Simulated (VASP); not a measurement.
# Si in VASP: single point with PBE

Aim: the single point of Si with PBE.

Everything below comes from runs of VASP 6.6.1. Logs are shortened: lines on timing, memory, paths and dates and some standing lists are left out, and cuts for length are marked.

### 1 The cell of the first run

The cell holds a slab with vacuum, 6 atoms: a = 3.847 Å, b = 3.847 Å, c = 20.800 Å, α = 90.00°, β = 90.00°, γ = 90.00°.

### 2 Single point, PBE

INCAR

```
SYSTEM = Si
ALGO = Normal ; DIPOL = 0.5 0.5 0.500
EDIFF = 1E-6 ; ENCUT = 400
GGA = PE ; GGA_COMPAT = .False.
IDIPOL = 3 ; ISIF = 2
ISMEAR = 0 ; LASPH = .True.
LCHARG = .False. ; LDIPOL = .True.
LREAL = .False. ; LWAVE = .False.
NBANDS = 21 ; NELM = 120
NELMDL = -8 ; PREC = Accurate
SIGMA = 0.03
```

KPOINTS

```
k-points
0
Gamma
  8 8 1
  0 0 0
```

POSCAR

```
Si
1.0
    3.8466609000      0.0000000000      0.0000000000
    0.0000000000      3.8466609000      0.0000000000
    0.0000000000      0.0000000000     20.8000000000
Si
6
Direct
    0.0000000000      0.0000000000      0.3361081399
    0.0000000000      0.5000000000      0.4009786183
    0.5000000000      0.5000000000      0.4671372917
    0.5000000000      1.0000000000      0.5328626842
    0.0000000000      0.0000000000      0.5990213917
    0.0000000000      0.5000000000      0.6638918742
```

Potentials or basis: VASP PAW PBE potentials, release 64 (Si).

The run is started by

```sh
$ cat potpaw_PBE.64/Si/POTCAR > POTCAR
$ mpirun -np 1 vasp_std > vasp.out
```

OUTCAR:

```text
SYSTEM = Si
   EDIFF = 1E-6
   ENCUT = 400
   GGA = PE
   ISIF = 2
   ISMEAR = 0
   LASPH = .True.
   LREAL = .False.
   NELM = 120
   NELMDL = -8
   PREC = Accurate

 ion  position               nearest neighbor table
   1  0.000  0.000  0.336-   2 2.35   2 2.35
   2  0.000  0.500  0.401-   1 2.35   1 2.35   3 2.36   3 2.36
   3  0.500  0.500  0.467-   4 2.36   4 2.36   2 2.36   2 2.36
   4  0.500  0.000  0.533-   3 2.36   3 2.36   5 2.36   5 2.36
   5  0.000  0.000  0.599-   6 2.35   6 2.35   4 2.36   4 2.36
   6  0.000  0.500  0.664-   5 2.35   5 2.35

  LATTYP: Found a simple tetragonal cell.
 ALAT       =     3.8466609000
 C/A-ratio  =     5.4072871357

  Lattice vectors:

 A1 = (   3.8466609000,   0.0000000000,   0.0000000000)
 A2 = (   0.0000000000,   3.8466609000,   0.0000000000)
 A3 = (   0.0000000000,   0.0000000000,  20.8000000000)

Analysis of symmetry for initial positions (statically):
=====================================================================
 Subroutine PRICEL returns:
 Original cell was already a primitive cell.

 Routine SETGRP: Setting up the symmetry group for a
 simple tetragonal supercell.

 Subroutine GETGRP returns: Found  8 space group operations
 (whereof  4 operations were pure point group operations)
 out of a pool of 16 trial point group operations.

The static configuration has the point symmetry C_2v.
 The point group associated with its full space group is D_2h.

Analysis of symmetry for dynamics (positions and initial velocities):
=====================================================================
 Subroutine PRICEL returns:
 Original cell was already a primitive cell.

 Routine SETGRP: Setting up the symmetry group for a
 simple tetragonal supercell.

 Subroutine GETGRP returns: Found  8 space group operations
 (whereof  4 operations were pure point group operations)
 out of a pool of 16 trial point group operations.

The dynamic configuration has the point symmetry C_2v.
 The point group associated with its full space group is D_2h.

 Subroutine INISYM returns: Found  8 space group operations
 (whereof  4 operations are pure point group operations),
 and found     1 'primitive' translations

----------------------------------------------------------------------------------------

                                     Primitive cell

  volume of cell :     307.7734

  direct lattice vectors                    reciprocal lattice vectors
     3.846660900  0.000000000  0.000000000     0.259965728  0.000000000  0.000000000
     0.000000000  3.846660900  0.000000000     0.000000000  0.259965728  0.000000000
     0.000000000  0.000000000 20.800000000     0.000000000  0.000000000  0.048076923
[... 106 lines left out ...]
   ISMEAR =     0;   SIGMA  =   0.03  broadening in eV -4-tet -1-fermi 0-gaus
   EFERMI_NEDOS =   21; number of points for ismear=-14 and -15
   IALGO  =     38    algorithm
   IMIX   =      4    mixing-type and parameters
     AMIX     =   0.40;   BMIX     =  1.00
     AMIX_MAG =   1.60;   BMIX_MAG =  1.00
  volume/ion in A,a.u.               =      51.30       346.16
  Fermi-wavevector in a.u.,A,eV,Ry     =   0.699415  1.321702  6.655714  0.489181
  Thomas-Fermi vector in A             =   1.783287
   LORBIT       =      0    0 simple, 1 ext, 2 COOP (PROOUT), +10 PAW based schemes
   GGA     = PE    functional components
   LHFCALC =     F    Hartree Fock is set to
   AEXX    =    0.0000 exact exchange contribution
   IVDW    =     0    specifies the selected vdW correction
   LEPSILON=     F    determine dielectric tensor
   LRPA    =     F    only Hartree local field effects (RPA)
 non-spin polarized calculation
 Gauss-broadening in eV      SIGMA  =   0.03
  energy-cutoff  :      400.00
  volume of cell :      307.77
 maximum number of plane-waves:      5628
 NGX is ok and might be reduce to    28

 dipolmoment           0.000000      0.000000     -0.000000 electrons x Angstroem

 number of electron      23.9999997 magnetization

 dipolmoment           0.000000      0.000000      0.000004 electrons x Angstroem

 Free energy of the ion-electron system (eV)
  ---------------------------------------------------
  ext. energy  EPLUGINS =         0.00000000
  ---------------------------------------------------
  free energy    TOTEN  =       -28.66209985 eV

  energy without entropy =      -28.66051358  energy(sigma->0) =      -28.66130671

 E-fermi :  -1.0443     XC(G=0):  -4.5964

 val. band max:       -1.0557195760   @ k =   0.2500   0.0000   0.0000
 cond. band min:      -1.0134508688   @ k =   0.1250   0.1250   0.0000
 fundamental gap:      0.0422687072
 Fermi energy:        -1.0442898277

 k-point     1 :       0.0000    0.0000    0.0000
  band No.  band energies     occupation
      1     -12.3172      2.00000
      2     -11.1419      2.00000
      3      -9.3731      2.00000
      4      -7.0765      2.00000
      5      -4.4685      2.00000
      6      -3.2889      2.00000
[... 565 lines left out ...]
     20       4.0481      0.00000
     21       4.6439      0.00000

 [... further k-points ...]

------------------------ aborting loop because EDIFF is reached ----------------------------------------

 vacuum level on the upper side and lower side of the slab       (xc-potential included)        -0.101        -0.101

  FORCE on cell =-STRESS in cart. coord.  units (eV):
  Direction    XX          YY          ZZ          XY          YZ          ZX
  --------------------------------------------------------------------------------------
  -------------------------------------------------------------------------------------
  Total       -2.9471412      0.5731206     -0.0681174      0.0000000      0.0000000      0.0000000
  in kB      -15.3419436      2.9834961     -0.3545989      0.0000000      0.0000000      0.0000000
  external PRESSURE =      -4.2376821 kB  Pullay stress =       0.0000000 kB

 VOLUME and BASIS-vectors are now :
 -----------------------------------------------------------------------------
  energy-cutoff  :      400.00
  volume of cell :      307.77
      direct lattice vectors                 reciprocal lattice vectors
     3.846660900  0.000000000  0.000000000     0.259965728  0.000000000  0.000000000
     0.000000000  3.846660900  0.000000000     0.000000000  0.259965728  0.000000000
     0.000000000  0.000000000 20.800000000     0.000000000  0.000000000  0.048076923

 POSITION                                       TOTAL-FORCE (eV/Angst)
 -----------------------------------------------------------------------------------
      0.00000      0.00000      6.99105         0.000000      0.000000      0.007625
      0.00000      1.92333      8.34036         0.000000      0.000000     -0.001987
      1.92333      1.92333      9.71646         0.000000      0.000000      0.005410
      1.92333      0.00000     11.08354         0.000000      0.000000     -0.005410
      0.00000      0.00000     12.45964         0.000000      0.000000      0.001987
      0.00000      1.92333     13.80895         0.000000      0.000000     -0.007625
 -----------------------------------------------------------------------------------
    total drift:                                0.000000      0.000000      0.000180

  FREE ENERGIE OF THE ION-ELECTRON SYSTEM (eV)
  ---------------------------------------------------
  free  energy   TOTEN  =       -28.6620998450 eV

  energy  without entropy=      -28.6605135753  energy(sigma->0) =      -28.66130671

 vacuum level on the upper side and lower side of the slab         4.213         4.213
```

OSZICAR:

```text
N       E                     dE             d eps       ncg     rms          rms(c)
DAV:   1     0.844157945438E+02    0.84416E+02   -0.68079E+03  1050   0.675E+02
DAV:   2    -0.218019140296E+02   -0.10622E+03   -0.10349E+03  1529   0.132E+02
DAV:   3    -0.291208361826E+02   -0.73189E+01   -0.72026E+01  1269   0.347E+01
DAV:   4    -0.293418318274E+02   -0.22100E+00   -0.22072E+00  1569   0.771E+00
[... 15 lines left out ...]
DAV:  20    -0.286620732706E+02   -0.39135E-04   -0.14646E-06  1093   0.356E-03    0.225E-03
DAV:  21    -0.286620911589E+02   -0.17888E-04   -0.59985E-07   949   0.191E-03    0.740E-04
DAV:  22    -0.286620982409E+02   -0.70821E-05   -0.19158E-07   948   0.111E-03    0.729E-04
DAV:  23    -0.286620993308E+02   -0.10899E-05   -0.26655E-08   840   0.515E-04    0.115E-04
DAV:  24    -0.286620998450E+02   -0.51418E-06   -0.20442E-08   775   0.369E-04
   1 F= -.28662100E+02 E0= -.28661307E+02  d E =-.158627E-02
```

Run time: 3.3 min. Hardware: 1 thread of Intel Xeon (Emerald Rapids), shared host; peak memory 0.33 GiB.

Results:

| Item | Value |
| --- | --- |
| Free energy | -28.6621 eV |
| Largest force | 0.008 eV/Å |
| Band gap on the k mesh | zero (bands 12 and 13 overlap by 0.99 eV) |

Forces in eV/Å, atoms in the order of the input:
```
Si   0.000  0.000  0.008
Si   0.000  0.000 -0.002
Si   0.000  0.000  0.005
Si   0.000  0.000 -0.005
Si   0.000  0.000  0.002
Si   0.000  0.000 -0.008
```

The gap in the log of VASP goes by the Fermi energy; the results here count the filled bands.